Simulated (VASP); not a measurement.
# Ba2LuAg6Sb (Fm-3m) in VASP: single point with r2SCAN

Aim: the single point of Ba2LuAg6Sb with r2SCAN.

Everything below comes from runs of VASP 6.6.1. Logs are shortened: lines on timing, memory, paths and dates and some standing lists are left out, and cuts for length are marked.

## (1) The cell of the first run

Symmetry: Fm-3m, No. 225, cubic system. The conventional cell has a = 9.629 Å, b = 9.629 Å, c = 9.629 Å, α = 90.00°, β = 90.00°, γ = 90.00°. Within 3.0 Å of Sb (site symmetry m-3m) lie 6 Ag at 2.26 Å. Ba (site symmetry -43m) has 12 Ag at 3.41 Å and 4 Sb at 4.17 Å and 4 Lu at 4.17 Å within 4.5 Å. Ag (site symmetry 4mm) has 1 Sb at 2.26 Å and 1 Lu at 2.55 Å within 3.0 Å. Within 3.4 Å of Lu (site symmetry m-3m) lie 6 Ag at 2.55 Å.

## (2) Single point, r2SCAN

File POSCAR:

```
Ba2LuAg6Sb
1.0
    0.0000000000      4.8145710000      4.8145710000
    4.8145710000      0.0000000000      4.8145710000
    4.8145710000      4.8145710000      0.0000000000
Sb Ba Ag Lu
1 2 6 1
Direct
    0.0000000000      0.0000000000      0.0000000000
    0.2500000000      0.2500000000      0.2500000000
    0.7500000000      0.7500000000      0.7500000000
    0.7650000000      0.2350000000      0.2350000000
    0.2350000000      0.7650000000      0.2350000000
    0.2350000000      0.7650000000      0.7650000000
    0.7650000000      0.2350000000      0.7650000000
    0.2350000000      0.2350000000      0.7650000000
    0.7650000000      0.7650000000      0.2350000000
    0.5000000000      0.5000000000      0.5000000000
```

File INCAR.step1:

```
PREC = Accurate ; ENCUT = 520
ISMEAR = -1 ; SIGMA = 0.0132
LREAL = F ; LASPH = T
NELM = 100 ; NBANDS = 69
GGA = PE ; ALGO = Normal
EDIFF = 1E-4 ; LWAVE = T
LCHARG = F
```

File INCAR.step2:

```
PREC = Accurate ; ENCUT = 520
EDIFF = 1E-6 ; ISMEAR = -1
SIGMA = 0.0132 ; LREAL = F
LASPH = T ; NELM = 100
ALGO = Normal ; ISIF = 2
LWAVE = F ; LCHARG = T
METAGGA = R2SCAN ; LMIXTAU = T
LELF = T ; LVHAR = T
NBANDS = 69 ; ISTART = 1
```

File KPOINTS:

```
regular mesh
0
Gamma
  6 6 6
```

Potentials or basis: VASP PAW PBE potentials, release 64 (Sb, Ba_sv, Ag, Lu).

The run is started by

```console
$ cat potpaw_PBE.64/Sb/POTCAR potpaw_PBE.64/Ba_sv/POTCAR potpaw_PBE.64/Ag/POTCAR potpaw_PBE.64/Lu/POTCAR > POTCAR
$ cp INCAR.step1 INCAR
$ mpirun -np 1 vasp_std > vasp.out
$ cp INCAR.step2 INCAR
$ mpirun -np 1 vasp_std > vasp.out
```

OUTCAR:

```text
PREC = Accurate
   ENCUT = 520
   EDIFF = 1E-6
   ISMEAR = -1
   LREAL = F
   LASPH = T
   NELM = 100
   ISIF = 2
   METAGGA = R2SCAN
   ISTART = 1

 ion  position               nearest neighbor table
   1  0.000  0.000  0.000-   4 2.26   5 2.26   6 2.26   7 2.26   8 2.26   9 2.26   3 4.17   3 4.17
                             3 4.17   2 4.17   2 4.17   2 4.17   3 4.17   2 4.17
   2  0.250  0.250  0.250-   4 3.41   7 3.41   9 3.41   5 3.41   6 3.41   9 3.41   6 3.41   7 3.41
                             8 3.41   4 3.41   5 3.41   8 3.41   1 4.17   1 4.17   1 4.17  10 4.17
   3  0.750  0.750  0.750-   6 3.41   7 3.41   9 3.41   4 3.41   5 3.41   9 3.41   4 3.41   7 3.41
                             8 3.41   5 3.41   6 3.41   8 3.41  10 4.17  10 4.17   1 4.17  10 4.17
   4  0.765  0.235  0.235-   1 2.26  10 2.55   7 3.20   8 3.20   9 3.20   5 3.20   2 3.41   3 3.41
                             3 3.41   2 3.41
   5  0.235  0.765  0.235-   1 2.26  10 2.55   6 3.20   8 3.20   9 3.20   4 3.20   2 3.41   3 3.41
                             3 3.41   2 3.41
   6  0.235  0.765  0.765-   1 2.26  10 2.55   7 3.20   8 3.20   9 3.20   5 3.20   3 3.41   3 3.41
                             2 3.41   2 3.41
   7  0.765  0.235  0.765-   1 2.26  10 2.55   6 3.20   8 3.20   9 3.20   4 3.20   3 3.41   3 3.41
                             2 3.41   2 3.41
   8  0.235  0.235  0.765-   1 2.26  10 2.55   5 3.20   6 3.20   7 3.20   4 3.20   2 3.41   3 3.41
                             3 3.41   2 3.41
   9  0.765  0.765  0.235-   1 2.26  10 2.55   5 3.20   6 3.20   7 3.20   4 3.20   3 3.41   3 3.41
                             2 3.41   2 3.41
  10  0.500  0.500  0.500-   4 2.55   5 2.55   6 2.55   7 2.55   8 2.55   9 2.55   2 4.17   2 4.17
                             2 4.17   3 4.17   3 4.17   3 4.17   3 4.17   2 4.17

  LATTYP: Found a face centered cubic cell.
 ALAT       =     9.6291420000

  Lattice vectors:

 A1 = (   0.0000000000,   4.8145710000,   4.8145710000)
 A2 = (   4.8145710000,   0.0000000000,   4.8145710000)
 A3 = (   4.8145710000,   4.8145710000,   0.0000000000)

Analysis of symmetry for initial positions (statically):
=====================================================================
 Subroutine PRICEL returns:
 Original cell was already a primitive cell.

 Routine SETGRP: Setting up the symmetry group for a
 face centered cubic supercell.

 Subroutine GETGRP returns: Found 48 space group operations
 (whereof 48 operations were pure point group operations)
 out of a pool of 48 trial point group operations.

The static configuration has the point symmetry O_h .

Analysis of symmetry for dynamics (positions and initial velocities):
=====================================================================
 Subroutine PRICEL returns:
 Original cell was already a primitive cell.

 Routine SETGRP: Setting up the symmetry group for a
 face centered cubic supercell.

 Subroutine GETGRP returns: Found 48 space group operations
 (whereof 48 operations were pure point group operations)
 out of a pool of 48 trial point group operations.

The dynamic configuration has the point symmetry O_h .

 Subroutine INISYM returns: Found 48 space group operations
 (whereof 48 operations are pure point group operations),
 and found     1 'primitive' translations

----------------------------------------------------------------------------------------

                                     Primitive cell

  volume of cell :     223.2044

  direct lattice vectors                    reciprocal lattice vectors
     0.000000000  4.814571000  4.814571000    -0.103851413  0.103851413  0.103851413
     4.814571000  0.000000000  4.814571000     0.103851413 -0.103851413  0.103851413
     4.814571000  4.814571000  0.000000000     0.103851413  0.103851413 -0.103851413

  length of vectors
     6.808831605  6.808831605  6.808831605     0.179875923  0.179875923  0.179875923

  position of ions in fractional coordinates (direct lattice)
     0.000000000  0.000000000  0.000000000
     0.250000000  0.250000000  0.250000000
     0.750000000  0.750000000  0.750000000
     0.765000000  0.235000000  0.235000000
     0.235000000  0.765000000  0.235000000
     0.235000000  0.765000000  0.765000000
     0.765000000  0.235000000  0.765000000
     0.235000000  0.235000000  0.765000000
     0.765000000  0.765000000  0.235000000
     0.500000000  0.500000000  0.500000000

  ion indices of the primitive-cell ions
   primitive index   ion index
                 1           1
                 2           2
                 3           3
                 4           4
                 5           5
                 6           6
                 7           7
                 8           8
                 9           9
                10          10

----------------------------------------------------------------------------------------

 KPOINTS: regular mesh

Automatic generation of k-mesh.
 Grid dimensions read from file:
 generate k-points for:    6    6    6

 Generating k-lattice:

  Cartesian coordinates                     Fractional coordinates (reciprocal lattice)
    -0.017308569  0.017308569  0.017308569     0.166666667  0.000000000  0.000000000
     0.017308569 -0.017308569  0.017308569     0.000000000  0.166666667  0.000000000
     0.017308569  0.017308569 -0.017308569     0.000000000  0.000000000  0.166666667

  Length of vectors
     0.029979321  0.029979321  0.029979321

  Shift w.r.t. Gamma in fractional coordinates (k-lattice)
     0.000000000  0.000000000  0.000000000

 Subroutine IBZKPT returns following result:
 ===========================================

 Found     16 irreducible k-points:

 Following reciprocal coordinates:
            Coordinates               Weight
  0.000000  0.000000  0.000000      1.000000
  0.166667  0.000000  0.000000      8.000000
  0.333333  0.000000  0.000000      8.000000
  0.500000  0.000000  0.000000      4.000000
  0.166667  0.166667  0.000000      6.000000
  0.333333  0.166667  0.000000     24.000000
[... 8 lines left out ...]
 -0.333333  0.333333  0.166667     24.000000
 -0.333333  0.500000  0.166667     12.000000
   k-points           NKPTS =     16   k-points in BZ     NKDIM =     16   number of bands    NBANDS=     69
   number of dos      NEDOS =    301   number of ions     NIONS =     10
   total plane-waves  NPLWV = 157464
   dimension x,y,z NGX =    54 NGY =   54 NGZ =   54
   dimension x,y,z NGXF=   108 NGYF=  108 NGZF=  108
   ions per type =               1   2   6   1
   NGX,Y,Z   is equivalent  to a cutoff of  13.18, 13.18, 13.18 a.u.
   NGXF,Y,Z  is equivalent  to a cutoff of  26.37, 26.37, 26.37 a.u.
 SYSTEM =  unknown system
   PREC   = accura    normal or accurate (medium, high low for compatibility)
   ISTART =      1    job   : 0-new  1-cont  2-samecut
   ICHARG =      0    charge: 1-file 2-atom 10-const
   ISPIN  =      1    spin polarized calculation?
   LNONCOLLINEAR =      F non collinear calculations
   LSORBIT =      F    spin-orbit coupling
   LASPH  =      T    aspherical Exc in radial PAW
   ENCUT  =  520.0 eV  38.22 Ry    6.18 a.u.  12.66 12.66 12.66*2*pi/ulx,y,z
   NELM   =    100;   NELMIN=  2; NELMDL=  0     # of ELM steps
   EDIFF  = 0.1E-05   stopping-criterion for ELM
   LREAL  =      F    real-space projection
   EDIFFG = 0.1E-04   stopping-criterion for IOM
   NSW    =      0    number of steps for IOM
   IBRION =     -1    ionic relax: 0-MD 1-quasi-New 2-CG
   NFREE  =      0    steps in history (QN), initial steepest desc. (CG)
   ISIF   =      2    stress and relaxation
   ISYM   =      2    0-nonsym 1-usesym 2-fastsym
   POTIM  = 0.5000    time-step for ionic-motion
   TEBEG  =    0.0;   TEEND  =   0.0 temperature during run
   PSTRESS=    0.0 pullay stress
   NELECT =     116.0000    total number of electrons
   NUPDOWN=      -1.0000    fix difference up-down
   EMIN   =  10.00;   EMAX   =-10.00  energy-range for DOS
   EFERMI =   0.00;   METHOD = LEGACY
   ISMEAR =    -1;   SIGMA  =   0.01  broadening in eV -4-tet -1-fermi 0-gaus
   EFERMI_NEDOS =   21; number of points for ismear=-14 and -15
   IALGO  =     38    algorithm
   IMIX   =      4    mixing-type and parameters
     AMIX     =   0.40;   BMIX     =  1.00
     AMIX_MAG =   1.60;   BMIX_MAG =  1.00
  volume/ion in A,a.u.               =      22.32       150.63
  Fermi-wavevector in a.u.,A,eV,Ry     =   1.316214  2.487284 23.571002  1.732420
  Thomas-Fermi vector in A             =   2.446342
   LORBIT       =      0    0 simple, 1 ext, 2 COOP (PROOUT), +10 PAW based schemes
   METAGGA = R2SCAN    functional components
   LHFCALC =     F    Hartree Fock is set to
   AEXX    =    0.0000 exact exchange contribution
   IVDW    =     0    specifies the selected vdW correction
   LEPSILON=     F    determine dielectric tensor
   LRPA    =     F    only Hartree local field effects (RPA)
 non-spin polarized calculation
  energy-cutoff  :      520.00
  volume of cell :      223.20
 maximum number of plane-waves:      6046
 NGX is ok and might be reduce to    54

 number of electron     116.0000017 magnetization

 Free energy of the ion-electron system (eV)
  ---------------------------------------------------
  ext. energy  EPLUGINS =         0.00000000
  ---------------------------------------------------
  free energy    TOTEN  =      -234.77716222 eV

  energy without entropy =     -234.77199475  energy(sigma->0) =     -234.77457848

 E-fermi :   6.9257     XC(G=0): -11.6155

 val. band max:        6.9000664308   @ k =  -0.1667   0.1667   0.0000
 cond. band min:       6.9309661812   @ k =   0.3333   0.3333   0.0000
 fundamental gap:      0.0308997505
 Fermi energy:         6.9257394167

 k-point     1 :       0.0000    0.0000    0.0000
  band No.  band energies     occupation
      1     -50.8943      2.00000
      2     -21.8818      2.00000
      3     -21.8620      2.00000
      4     -21.1174      2.00000
      5     -21.1174      2.00000
      6     -21.1173      2.00000
[... 61 lines left out ...]
     68      12.2190      0.00000
     69      12.2478      0.00000

 k-point     2 :       0.1667    0.0000    0.0000
  band No.  band energies     occupation
      1     -50.8943      2.00000
      2     -21.8804      2.00000
      3     -21.8630      2.00000
      4     -21.1173      2.00000
      5     -21.1172      2.00000
      6     -21.1172      2.00000
[... 61 lines left out ...]
     68      11.6107      0.00000
     69      11.8487      0.00000

 k-point     3 :       0.3333    0.0000    0.0000
  band No.  band energies     occupation
      1     -50.8943      2.00000
      2     -21.8764      2.00000
      3     -21.8661      2.00000
      4     -21.1171      2.00000
      5     -21.1170      2.00000
      6     -21.1169      2.00000
[... 925 lines left out ...]
     68      10.7787      0.00000
     69      10.9806      0.00000

 k-point    16 :      -0.3333    0.5000    0.1667
  band No.  band energies     occupation
      1     -50.8943      2.00000
      2     -21.8727      2.00000
      3     -21.8688      2.00000
      4     -21.1173      2.00000
      5     -21.1169      2.00000
      6     -21.1161      2.00000
[... 61 lines left out ...]
     68      10.8011      0.00000
     69      11.1049      0.00000

------------------------ aborting loop because EDIFF is reached ----------------------------------------

  FORCE on cell =-STRESS in cart. coord.  units (eV):
  Direction    XX          YY          ZZ          XY          YZ          ZX
  --------------------------------------------------------------------------------------
  -------------------------------------------------------------------------------------
  Total       48.1604117     48.1604117     48.1604117      0.0000000     -0.0000000      0.0000000
  in kB      345.6988942    345.6988942    345.6988942      0.0000000     -0.0000000      0.0000000
  external PRESSURE =     345.6988942 kB  Pullay stress =       0.0000000 kB

 VOLUME and BASIS-vectors are now :
 -----------------------------------------------------------------------------
  energy-cutoff  :      520.00
  volume of cell :      223.20
      direct lattice vectors                 reciprocal lattice vectors
     0.000000000  4.814571000  4.814571000    -0.103851413  0.103851413  0.103851413
     4.814571000  0.000000000  4.814571000     0.103851413 -0.103851413  0.103851413
     4.814571000  4.814571000  0.000000000     0.103851413  0.103851413 -0.103851413

 POSITION                                       TOTAL-FORCE (eV/Angst)
 -----------------------------------------------------------------------------------
      0.00000      0.00000      0.00000         0.000000      0.000000     -0.000000
      2.40729      2.40729      2.40729         0.000000      0.000000     -0.000000
      7.22186      7.22186      7.22186         0.000000      0.000000     -0.000000
      2.26285      4.81457      4.81457         3.985507      0.000000     -0.000000
      4.81457      2.26285      4.81457         0.000000      3.985507     -0.000000
      7.36629      4.81457      4.81457        -3.985507      0.000000     -0.000000
      4.81457      7.36629      4.81457         0.000000     -3.985507     -0.000000
      4.81457      4.81457      2.26285         0.000000      0.000000      3.985507
      4.81457      4.81457      7.36629         0.000000      0.000000     -3.985507
      4.81457      4.81457      4.81457         0.000000      0.000000     -0.000000
 -----------------------------------------------------------------------------------
    total drift:                               -0.000000     -0.000000      0.000000

  FREE ENERGIE OF THE ION-ELECTRON SYSTEM (eV)
  ---------------------------------------------------
  free  energy   TOTEN  =      -234.7771622173 eV

  energy  without entropy=     -234.7719947487  energy(sigma->0) =     -234.77457848
```

Wall time 20 min (1 thread of Intel Xeon Platinum 8488C (Sapphire Rapids), shared host); peak memory 0.57 GiB.

What came out:

- Free energy: -234.7772 eV
- Pressure: 34.6 GPa
- Largest force: 3.986 eV/Å
- Band gap on the k mesh: zero (bands 58 and 59 overlap by 0.75 eV)

Forces on the atoms (eV/Å):
```
Sb   0.000  0.000  0.000
Ba   0.000  0.000  0.000
Ba   0.000  0.000  0.000
Ag   3.986  0.000  0.000
Ag   0.000  3.986  0.000
Ag  -3.986  0.000  0.000
Ag   0.000 -3.986  0.000
Ag   0.000  0.000  3.986
Ag   0.000  0.000 -3.986
Lu   0.000  0.000  0.000
```

Caveat: the cell stands under pressure; the PAW data sets were made with another functional, which shifts forces and pressure a little; spin-orbit coupling is left out, which moves the levels of the heavy elements.

The gap in the log of VASP goes by the Fermi energy; the results here count the filled bands.